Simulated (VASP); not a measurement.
# AlNi5 in VASP: notebook, part 2 of 2

VASP 6.6.1. The steps go on from the part before.

### Step 3. Single point, PBE, collinear spin, ferromagnetic start

Contents of INCAR:

```
PREC = Accurate ; ENCUT = 520
EDIFF = 1E-6 ; ISMEAR = 0
SIGMA = 0.2 ; LREAL = F
LASPH = T ; NELM = 150
ALGO = Normal ; ISIF = 2
LWAVE = F ; LCHARG = F
ISPIN = 2 ; MAGMOM = 0 0 -0.66 -0.66 -0.2 -0.2 -0.2 -0.2 -0.66 -0.66 -0.77 -0.77
LORBIT = 11 ; LMAXMIX = 4
GGA = PE ; NBANDS = 69
KPAR = 4
```

Contents of KPOINTS:

```
Automatic mesh
0
Gamma
  8 6 2
```

Contents of POSCAR:

```
AlNi5
1.0
    2.5730362420      0.0000158054     -0.0000805893
   -0.0000077953      4.4459966016     -0.0063325339
   -0.0004477774     -0.0166245647     11.9734864420
Al Ni
2 10
Direct
    0.9999852352      0.0000281055     -0.0000011190
    0.4999394003      0.5000313649      0.0000005873
    0.4999907100      0.1664926781      0.6659842251
    1.0000077344      0.6664891168      0.6659839668
    0.9999920858      0.3328059251      0.8357074216
    0.5000296457      0.8328067556      0.8357060943
    0.5000005165      0.1672635581      0.1642928907
    0.9999718511      0.6672617744      0.1642927453
    1.0000283311      0.3334586776      0.3340162156
    0.5000180416      0.8334567141      0.3340157313
    1.0000185099     -0.0000481412      0.5000013324
    0.5000179383      0.4999534711      0.4999999085
```

Potentials or basis: VASP PAW PBE potentials, release 64 (Al, Ni).

Started as:

```sh
$ cat potpaw_PBE.64/Al/POTCAR potpaw_PBE.64/Ni/POTCAR > POTCAR
$ mpirun -np 4 vasp_std > vasp.out
```

Run time: 9.2 min. Hardware: 4 MPI ranks of Intel Xeon Platinum 8488C (Sapphire Rapids), shared host; peak memory 0.73 GiB.

It converged, with:

```yaml
Free_energy: -63.4245 eV
Pressure: 0.1 GPa
Largest_force: 0.013 eV/Å
Net_moment: -4.18 μB per cell
Site_moments: Al +0.00; Ni -0.57, -0.18, -0.66 (each value once) μB
Valence_electrons_inside_the_program's_atomic_spheres: Al 0.88; Ni 9.22, 9.36, 9.23 (each value once)
```

Forces in eV/Å, atoms in the order of the input:
```
Al   0.000  0.000  0.000
Al   0.001  0.000  0.000
Ni   0.000  0.000  0.002
Ni   0.000  0.001  0.002
Ni   0.000 -0.002 -0.013
Ni   0.000 -0.002 -0.012
Ni   0.000  0.001  0.013
Ni   0.000  0.001  0.013
Ni   0.000  0.000 -0.003
Ni   0.000  0.000 -0.003
Ni   0.000  0.000  0.000
Ni   0.000  0.000  0.000
```

Stress tensor (GPa, compression positive):
```
 0.14  0.00  0.01
 0.00  0.11  0.01
 0.01  0.01 -0.06
```

Levels at points of the mesh, in eV from the Fermi level:
Spin up:
| k point | band 49 | band 50 | band 51 | band 52 | band 53 | band 54 |
| --- | --- | --- | --- | --- | --- | --- |
| (0.00, 0.00, 0.00) | -0.35 | -0.09 | -0.07 | -0.03 | 0.06 | 0.07 |
| (0.50, 0.00, 0.00) | 0.13 | 0.13 | 0.24 | 0.24 | 1.08 | 1.08 |
| (0.00, 0.50, 0.00) | -0.54 | -0.54 | -0.42 | -0.42 | -0.28 | -0.28 |
| (0.50, 0.50, 0.00) | 0.16 | 0.16 | 0.29 | 0.29 | 0.51 | 0.51 |
| (0.00, 0.00, 0.50) | -0.36 | -0.09 | -0.07 | -0.03 | 0.07 | 0.07 |
| (0.50, 0.00, 0.50) | 0.16 | 0.16 | 0.22 | 0.22 | 1.12 | 1.12 |
| (0.00, 0.50, 0.50) | -0.58 | -0.58 | -0.42 | -0.42 | -0.27 | -0.27 |
| (0.50, 0.50, 0.50) | 0.16 | 0.16 | 0.29 | 0.29 | 0.29 | 0.29 |
Spin down:
| k point | band 52 | band 53 | band 54 | band 55 | band 56 | band 57 | band 58 | band 59 |
| --- | --- | --- | --- | --- | --- | --- | --- | --- |
| (0.00, 0.00, 0.00) | -0.57 | -0.52 | -0.49 | -0.39 | -0.30 | -0.29 | 0.02 | 0.62 |
| (0.50, 0.00, 0.00) | -0.15 | 0.82 | 0.82 | 0.83 | 0.83 | 1.84 | 1.84 | 2.61 |
| (0.00, 0.50, 0.00) | -0.92 | -0.75 | -0.75 | -0.52 | -0.52 | -0.37 | -0.37 | 0.37 |
| (0.50, 0.50, 0.00) | -0.30 | 0.01 | 0.01 | 0.60 | 0.60 | 1.48 | 1.48 | 1.62 |
| (0.00, 0.00, 0.50) | -0.58 | -0.58 | -0.52 | -0.49 | -0.30 | -0.29 | -0.13 | 0.71 |
| (0.50, 0.00, 0.50) | -0.15 | 0.74 | 0.74 | 1.27 | 1.27 | 1.35 | 1.35 | 2.04 |
| (0.00, 0.50, 0.50) | -0.92 | -0.74 | -0.74 | -0.55 | -0.55 | -0.52 | -0.52 | 1.27 |
| (0.50, 0.50, 0.50) | -0.30 | -0.13 | -0.13 | 0.70 | 0.70 | 0.99 | 0.99 | 2.05 |

### Step 4. Relaxation of cell and atoms, PBE, collinear spin, ferromagnetic start

Contents of INCAR:

```
SYSTEM = AlNi5
PREC = Accurate ; ENCUT = 600
EDIFF = 1E-6 ; ISMEAR = 0
SIGMA = 0.1 ; LREAL = .FALSE.
LASPH = .TRUE. ; NELM = 150
ALGO = Normal ; ISIF = 3
LWAVE = .FALSE. ; LCHARG = .FALSE.
ISPIN = 2 ; MAGMOM = 0 -0.53 -0.53 -0.53 -0.53 -0.53
LORBIT = 11 ; LMAXMIX = 4
GGA = PE ; IBRION = 2
NSW = 100 ; EDIFFG = -0.01
KPAR = 4
```

Contents of KPOINTS:

```
Automatic mesh
0
G
  18 18 4
  0 0 0
```

Contents of POSCAR:

```
AlNi5
1.0
    2.5655691091      0.0000000000      0.0000000000
   -1.2827845545      2.2218480236      0.0000000000
    0.0000000000      0.0000000000     11.9854542344
Al Ni
1 5
Direct
    0.0000000000      0.0000000000      0.0000000000
    0.6666666667      0.3333333333      0.6657343259
    0.3333333333      0.6666666667      0.8354415304
    0.6666666667      0.3333333333      0.1645584696
    0.3333333333      0.6666666667      0.3342656741
    0.0000000000      0.0000000000      0.5000000000
```

Started as:

```sh
$ cat potpaw_PBE.64/Al/POTCAR potpaw_PBE.64/Ni/POTCAR > POTCAR
$ mpirun -np 4 vasp_std > vasp.out
```

Wall time 13 min (4 MPI ranks of Intel Xeon Platinum 8488C (Sapphire Rapids), shared host); peak memory 0.61 GiB.

Results (log left out):

```
Free energy                                           : -31.6409 eV
Relaxed volume                                        : 11.41 Å³/atom
Relaxed cell                                          : a = 2.571 Å, b = 2.571 Å, c = 11.960 Å, α = 90.00°, β = 90.00°, γ = 120.00°
Space group after relaxing (to 0.1 Å)                 : P-3m1 (No. 164)
Energy gained by relaxing                             : 0.1 meV/atom
Ionic steps                                           : 8
Pressure after relaxing                               : 0.0 GPa
Largest force after relaxing                          : 0.004 eV/Å
Net moment                                            : -2.05 μB per cell
Site moments                                          : Al +0.00; Ni -0.56, -0.17, -0.66 (each value once) μB
Valence electrons inside the program's atomic spheres : Al 0.88; Ni 9.23, 9.36, 9.24 (each value once)
```

Forces on the atoms (eV/Å):
```
Al   0.000  0.000  0.000
Ni   0.000  0.000  0.004
Ni   0.000  0.000  0.004
Ni   0.000  0.000 -0.004
Ni   0.000  0.000 -0.004
Ni   0.000  0.000  0.000
```

Step by step:
```
step  energy change (eV)  largest force (eV/Å)  pressure (GPa)  volume (Å³)
   1              0.0000                0.0098            0.22        68.32
   2             -0.0007                0.0058            0.08        68.48
   3             -0.0006                0.0042           -0.20        68.55
   4             -0.0007                0.0049           -0.25        68.52
   5             -0.0007                0.0054           -0.19        68.50
   6             -0.0007                0.0031            0.12        68.39
   7             -0.0007                0.0036            0.19        68.44
   8             -0.0007                0.0042            0.00        68.46
```

Final structure:
```cif
data_structure
_symmetry_space_group_name_H-M 'P 1'
_symmetry_Int_Tables_number 1
_cell_length_a 2.5709
_cell_length_b 2.5709
_cell_length_c 11.9603
_cell_angle_alpha 90.000
_cell_angle_beta 90.000
_cell_angle_gamma 120.000
_cell_volume 68.46
loop_
_atom_site_label
_atom_site_type_symbol
_atom_site_fract_x
_atom_site_fract_y
_atom_site_fract_z
_atom_site_occupancy
Al1 Al 0.00000 0.00000 0.00000 1
Ni1 Ni 0.66667 0.33333 0.66578 1
Ni2 Ni 0.33333 0.66667 0.83550 1
Ni3 Ni 0.66667 0.33333 0.16450 1
Ni4 Ni 0.33333 0.66667 0.33422 1
Ni5 Ni 0.00000 0.00000 0.50000 1
```

Levels at points of the mesh, in eV from the Fermi level:
Spin up:
```
           k point  band 21  band 22  band 23  band 24  band 25  band 26  band 27  band 28  band 29  band 30
(0.00, 0.00, 0.00)    -0.86    -0.86    -0.85    -0.85    -0.64    -0.64    -0.39    -0.35    -0.35     0.07
(0.50, 0.00, 0.00)    -0.09    -0.07    -0.04     0.08     0.15     0.29     0.51     0.72     1.70     1.86
(0.00, 0.00, 0.50)    -0.91    -0.88    -0.88    -0.83    -0.83    -0.64    -0.64    -0.36    -0.36     0.07
(0.50, 0.00, 0.50)    -0.09    -0.07    -0.04     0.08     0.15     0.29     0.29     0.81     1.26     2.30
```
Spin down:
| k point | band 24 | band 25 | band 26 | band 27 | band 28 | band 29 | band 30 | band 31 | band 32 |
| --- | --- | --- | --- | --- | --- | --- | --- | --- | --- |
| (0.00, 0.00, 0.00) | -1.16 | -1.09 | -1.09 | -0.81 | -0.81 | -0.59 | -0.59 | -0.37 | 3.99 |
| (0.50, 0.00, 0.00) | -0.50 | -0.27 | -0.27 | 0.02 | 0.62 | 1.50 | 1.62 | 2.39 | 2.61 |
| (0.00, 0.00, 0.50) | -1.17 | -1.08 | -1.08 | -0.98 | -0.82 | -0.82 | -0.58 | -0.58 | 4.80 |
| (0.50, 0.00, 0.50) | -0.50 | -0.27 | -0.27 | -0.12 | 0.71 | 1.01 | 2.06 | 2.23 | 2.65 |

### Step 5. Overview

| task | cell | k mesh | cutoff (eV) | smearing | gap on the mesh (eV) | pressure (GPa) | moment (μB) | largest force (eV/Å) |
| --- | --- | --- | --- | --- | --- | --- | --- | --- |
| single point | a = 2.570, b = 4.451, c = 11.962 Å, 12 atoms, atomic positions A | 8 × 6 × 2 | 520 | gaussian 0.2 eV | none | 0.5 | 4.18 | 0.02 |
| single point | a = 2.573, b = 4.446, c = 11.973 Å, angles 90.2, 90.0, 90.0°, 12 atoms, atomic positions B | 8 × 6 × 2 | 520 | gaussian 0.2 eV | none | 0.1 | 4.18 | 0.01 |
| relaxation of cell and atoms | relaxed from a = 2.566, b = 2.566, c = 11.985 Å, angles 90.0, 90.0, 120.0°, 6 atoms, atomic positions C | 18 × 18 × 4 | 600 | gaussian 0.1 eV | none | 0.0 | 2.05 | - |

Alike in all rows: level PBE; potentials or basis VASP PAW PBE potentials, release 64 (Al, Ni); spin collinear, ferromagnetic start.

Absolute energies hang on the potentials; compare differences alone.
